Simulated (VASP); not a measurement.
# HCl (Fmmm) in VASP: relaxation of cell and atoms with PBEsol

Aim: the relaxation of cell and atoms of HCl with PBEsol.

Everything below comes from runs of VASP 6.6.1. Logs are shortened: lines on timing, memory, paths and dates and some standing lists are left out, and cuts for length are marked.

## 1. The cell of the first run

The structure is orthorhombic, space group Fmmm (No. 69). Conventional cell: a = 5.030 Å, b = 5.350 Å, c = 5.710 Å, α = 90.00°, β = 90.00°, γ = 90.00°. Within 3.3 Å of H (site symmetry mmm) lie 6 Cl at 2.52 to 2.85 Å. Within 3.3 Å of Cl (site symmetry mmm) lie 6 H at 2.52 to 2.85 Å.

## 2. Relaxation of cell and atoms, PBEsol

The input, INCAR:

```
SYSTEM = HCl
PREC = Accurate ; ENCUT = 1230
EDIFF = 1E-7 ; ISMEAR = 0
SIGMA = 0.1 ; LREAL = .False.
LASPH = .True. ; NELM = 120
ALGO = Normal ; ISIF = 3
LWAVE = .False. ; LCHARG = .False.
GGA = PS ; IBRION = 2
NSW = 100 ; EDIFFG = -0.05
GGA_COMPAT = .False. ; NELMIN = 4
```

The input, KPOINTS:

```
regular mesh
0
Gamma
  6 6 6
  0 0 0
```

The input, POSCAR:

```
HCl
1.0
    0.0000000000      2.6750000000      2.8550000000
    2.5150000000      0.0000000000      2.8550000000
    2.5150000000      2.6750000000      0.0000000000
H Cl
1 1
Direct
    0.0000000000      0.0000000000      0.0000000000
    0.5000000000      0.5000000000      0.5000000000
```

Potentials or basis: VASP PAW PBE potentials, release 64 (H_h, Cl).

The run is started by

```console
$ cat potpaw_PBE.64/H_h/POTCAR potpaw_PBE.64/Cl/POTCAR > POTCAR
$ mpirun -np 1 vasp_std > vasp.out
```

OUTCAR:

```text
SYSTEM = HCl
   PREC = Accurate
   ENCUT = 1230
   EDIFF = 1E-7
   ISMEAR = 0
   LREAL = .False.
   LASPH = .True.
   NELM = 120
   ISIF = 3
   GGA = PS
   IBRION = 2
   NSW = 100
   EDIFFG = -0.05
   NELMIN = 4

 ion  position               nearest neighbor table
   1  0.000  0.000  0.000-
   2  0.500  0.500  0.500-

  LATTYP: Found a face centered orthorhombic cell.
 ALAT       =     5.0300000000
 B/A-ratio  =     1.0636182903
 C/A-ratio  =     1.1351888668

  Lattice vectors:

 A1 = (   0.0000000000,   2.6750000000,   2.8550000000)
 A2 = (   2.5150000000,   0.0000000000,   2.8550000000)
 A3 = (   2.5150000000,   2.6750000000,   0.0000000000)

Analysis of symmetry for initial positions (statically):
=====================================================================
 Subroutine PRICEL returns:
 Original cell was already a primitive cell.

 Routine SETGRP: Setting up the symmetry group for a
 face centered orthorhombic supercell.

 Subroutine GETGRP returns: Found  8 space group operations
 (whereof  8 operations were pure point group operations)
 out of a pool of  8 trial point group operations.

The static configuration has the point symmetry D_2h.

Analysis of symmetry for dynamics (positions and initial velocities):
=====================================================================
 Subroutine PRICEL returns:
 Original cell was already a primitive cell.

 Routine SETGRP: Setting up the symmetry group for a
 face centered orthorhombic supercell.

 Subroutine GETGRP returns: Found  8 space group operations
 (whereof  8 operations were pure point group operations)
 out of a pool of  8 trial point group operations.

The dynamic configuration has the point symmetry D_2h.

 Subroutine INISYM returns: Found  8 space group operations
 (whereof  8 operations are pure point group operations),
 and found     1 'primitive' translations

----------------------------------------------------------------------------------------

                                     Primitive cell

  volume of cell :      38.4147

  direct lattice vectors                    reciprocal lattice vectors
     0.000000000  2.675000000  2.855000000    -0.198807157  0.186915888  0.175131349
     2.515000000  0.000000000  2.855000000     0.198807157 -0.186915888  0.175131349
     2.515000000  2.675000000  0.000000000     0.198807157  0.186915888 -0.175131349

  length of vectors
     3.912371404  3.804766747  3.671627704     0.324241922  0.324241922  0.324241922

  position of ions in fractional coordinates (direct lattice)
     0.000000000  0.000000000  0.000000000
     0.500000000  0.500000000  0.500000000

  ion indices of the primitive-cell ions
   primitive index   ion index
                 1           1
                 2           2

----------------------------------------------------------------------------------------

 KPOINTS: regular mesh

Automatic generation of k-mesh.
 Grid dimensions read from file:
 generate k-points for:    6    6    6

 Generating k-lattice:

  Cartesian coordinates                     Fractional coordinates (reciprocal lattice)
    -0.033134526  0.031152648  0.029188558     0.166666667  0.000000000  0.000000000
     0.033134526 -0.031152648  0.029188558    -0.000000000  0.166666667 -0.000000000
     0.033134526  0.031152648 -0.029188558     0.000000000 -0.000000000  0.166666667

  Length of vectors
     0.054040320  0.054040320  0.054040320

  Shift w.r.t. Gamma in fractional coordinates (k-lattice)
     0.000000000  0.000000000  0.000000000

 Subroutine IBZKPT returns following result:
 ===========================================

 Found     46 irreducible k-points:

 Following reciprocal coordinates:
            Coordinates               Weight
  0.000000  0.000000  0.000000      1.000000
  0.166667 -0.000000 -0.000000      8.000000
  0.333333 -0.000000 -0.000000      8.000000
  0.500000 -0.000000 -0.000000      4.000000
  0.166667  0.166667  0.000000      2.000000
  0.333333  0.166667  0.000000      8.000000
[... 16 lines left out ...]
 -0.166667  0.166667  0.166667      8.000000
  0.500000  0.333333  0.166667      4.000000
 [... further k-points ...]
   k-points           NKPTS =     46   k-points in BZ     NKDIM =     46   number of bands    NBANDS=      8
   number of dos      NEDOS =    301   number of ions     NIONS =      2
   total plane-waves  NPLWV =  96768
   dimension x,y,z NGX =    48 NGY =   48 NGZ =   42
   dimension x,y,z NGXF=    96 NGYF=   96 NGZF=   84
   ions per type =               1   1
   NGX,Y,Z   is equivalent  to a cutoff of  20.40, 20.97, 19.02 a.u.
   NGXF,Y,Z  is equivalent  to a cutoff of  40.79, 41.95, 38.03 a.u.
 SYSTEM =  HCl
   PREC   = accura    normal or accurate (medium, high low for compatibility)
   ISTART =      0    job   : 0-new  1-cont  2-samecut
   ICHARG =      2    charge: 1-file 2-atom 10-const
   ISPIN  =      1    spin polarized calculation?
   LNONCOLLINEAR =      F non collinear calculations
   LSORBIT =      F    spin-orbit coupling
   LASPH  =      T    aspherical Exc in radial PAW
   ENCUT  = 1230.0 eV  90.40 Ry    9.51 a.u.  11.19 10.88 10.50*2*pi/ulx,y,z
   NELM   =    120;   NELMIN=  4; NELMDL= -5     # of ELM steps
   EDIFF  = 0.1E-06   stopping-criterion for ELM
   LREAL  =      F    real-space projection
   EDIFFG = -.5E-01   stopping-criterion for IOM
   NSW    =    100    number of steps for IOM
   IBRION =      2    ionic relax: 0-MD 1-quasi-New 2-CG
   NFREE  =      1    steps in history (QN), initial steepest desc. (CG)
   ISIF   =      3    stress and relaxation
   ISYM   =      2    0-nonsym 1-usesym 2-fastsym
   POTIM  = 0.5000    time-step for ionic-motion
   TEBEG  =    0.0;   TEEND  =   0.0 temperature during run
   PSTRESS=    0.0 pullay stress
   NELECT =       8.0000    total number of electrons
   NUPDOWN=      -1.0000    fix difference up-down
   EMIN   =  10.00;   EMAX   =-10.00  energy-range for DOS
   EFERMI =   0.00;   METHOD = LEGACY
   ISMEAR =     0;   SIGMA  =   0.10  broadening in eV -4-tet -1-fermi 0-gaus
   EFERMI_NEDOS =   21; number of points for ismear=-14 and -15
   IALGO  =     38    algorithm
   IMIX   =      4    mixing-type and parameters
     AMIX     =   0.40;   BMIX     =  1.00
     AMIX_MAG =   1.60;   BMIX_MAG =  1.00
  volume/ion in A,a.u.               =      19.21       129.62
  Fermi-wavevector in a.u.,A,eV,Ry     =   0.970373  1.833740 12.811579  0.941624
  Thomas-Fermi vector in A             =   2.100503
   LORBIT       =      0    0 simple, 1 ext, 2 COOP (PROOUT), +10 PAW based schemes
   GGA     = PS    functional components
   LHFCALC =     F    Hartree Fock is set to
   AEXX    =    0.0000 exact exchange contribution
   IVDW    =     0    specifies the selected vdW correction
   LEPSILON=     F    determine dielectric tensor
   LRPA    =     F    only Hartree local field effects (RPA)
 conjugate gradient relaxation of ions
 non-spin polarized calculation
 Gauss-broadening in eV      SIGMA  =   0.10
  energy-cutoff  :     1230.00
  volume of cell :       38.41
 maximum number of plane-waves:      3800
 NGX is ok and might be reduce to    48

--------------------------------------- Ionic step        1  -------------------------------------------

 number of electron       8.0000000 magnetization

 Free energy of the ion-electron system (eV)
  ---------------------------------------------------
  ext. energy  EPLUGINS =         0.00000000
  ---------------------------------------------------
  free energy    TOTEN  =        -3.21092790 eV

  energy without entropy =       -3.20708316  energy(sigma->0) =       -3.20900553

------------------------ aborting loop because EDIFF is reached ----------------------------------------

  FORCE on cell =-STRESS in cart. coord.  units (eV):
  Direction    XX          YY          ZZ          XY          YZ          ZX
  --------------------------------------------------------------------------------------
  -------------------------------------------------------------------------------------
  Total       -3.8486145     -2.4179598     -1.4987814      0.0000000      0.0000000      0.0000000
  in kB     -160.5155479   -100.8467177    -62.5102170      0.0000000      0.0000000      0.0000000
  external PRESSURE =    -107.9574942 kB  Pullay stress =       0.0000000 kB
[... 901 lines left out ...]
 k-point    24 :       0.5000    0.3333    0.1667
  band No.  band energies     occupation
      1     -15.2635      2.00000
      2      -2.7645      2.00000
      3      -1.1169      2.00000
      4      -1.0960      2.00000
      5       2.4059      0.00000
      6       9.8244      0.00000
      7      12.2605      0.00000
      8      14.7293      0.00000

 [... further k-points ...]

[... ionic steps 4 to 18 ...]

--------------------------------------- Ionic step       19  -------------------------------------------

 number of electron       8.0000000 magnetization

------------------------ aborting loop because EDIFF is reached ----------------------------------------

  FORCE on cell =-STRESS in cart. coord.  units (eV):
  Direction    XX          YY          ZZ          XY          YZ          ZX
  --------------------------------------------------------------------------------------
  -------------------------------------------------------------------------------------
  Total        0.3895954      0.0430264      0.2011491      0.0000000      0.0000000      0.0000000
  in kB       17.1726809      1.8965265      8.8662998      0.0000000      0.0000000      0.0000000
  external PRESSURE =       9.3118357 kB  Pullay stress =       0.0000000 kB
[... 57 lines left out ...]
  energy  without entropy=       -5.6638339158  energy(sigma->0) =       -5.66383392

--------------------------------------- Ionic step       21  -------------------------------------------

 number of electron       8.0000000 magnetization

 Free energy of the ion-electron system (eV)
  ---------------------------------------------------
  ext. energy  EPLUGINS =         0.00000000
  ---------------------------------------------------
  free energy    TOTEN  =        -5.66860026 eV

  energy without entropy =       -5.66860026  energy(sigma->0) =       -5.66860026

 E-fermi :  -2.2002     XC(G=0):  -7.1210

 val. band max:       -2.6450363946   @ k =   0.5000  -0.1667   0.3333
 cond. band min:       0.1070783804   @ k =   0.0000   0.5000   0.5000
 fundamental gap:      2.7521147750
 Fermi energy:        -2.2001517150

 k-point     1 :       0.0000    0.0000    0.0000
  band No.  band energies     occupation
      1     -17.1680      2.00000
      2      -3.2004      2.00000
      3      -3.0691      2.00000
      4      -2.9242      2.00000
      5       0.4426      0.00000
      6       4.1692      0.00000
      7       8.1380      0.00000
      8      14.1380      0.00000
[... 282 lines left out ...]
  FREE ENERGIE OF THE ION-ELECTRON SYSTEM (eV)
  ---------------------------------------------------
  free  energy   TOTEN  =        -5.6686002584 eV

  energy  without entropy=       -5.6686002584  energy(sigma->0) =       -5.66860026

 reached required accuracy - stopping structural energy minimisation
```

Run time: 14 min. Hardware: 1 thread of Intel Xeon Platinum 8375C at 2.90GHz (Ice Lake), shared host; peak memory 0.34 GiB.

What came out:

```
Free energy                           : -5.6686 eV
Relaxed volume                        : 19.89 Å³/atom
Relaxed cell                          : a = 5.101 Å, b = 3.816 Å, c = 4.019 Å, α = 81.20°, β = 47.67°, γ = 51.13°
Space group after relaxing (to 0.1 Å) : Fmmm (No. 69)
Pressure after relaxing               : 0.2 GPa
Band gap on the k mesh                : 2.75 eV (least direct gap 3.15 eV)
```

Stress tensor (GPa, compression positive):
```
 0.39  0.00  0.00
 0.00 -0.05  0.00
 0.00  0.00  0.33
```

Final structure:
```xyz
2
Lattice="0.0000 3.7157 3.4949 1.5316 0.0000 3.4949 1.5316 3.7157 0.0000" Properties=species:S:1:pos:R:3 pbc="T T T"
H     0.0000    3.7157    3.4949
Cl    1.5316    3.7157    3.4949
```

Levels at points of the mesh, in eV from the valence-band top:
```
           k point  band 2  band 3  band 4  band 5  band 6  band 7
(0.00, 0.00, 0.00)   -0.56   -0.42   -0.28    3.09    6.81   10.78
(0.50, 0.00, 0.00)   -7.43   -0.26   -0.19    8.52    9.49   13.04
(0.50, 0.50, 0.00)   -1.97   -0.54   -0.36    2.89    9.81   11.02
(0.50, 0.00, 0.50)   -1.83   -0.49   -0.17    2.97    9.82   10.66
(0.00, 0.50, 0.50)   -1.69   -1.43   -0.61    2.75    8.31   13.93
```

Caveat: a cell axis changed by over 15 % at a fixed basis, so the end point is rough; the PAW data sets were made with another functional, which shifts forces and pressure a little.
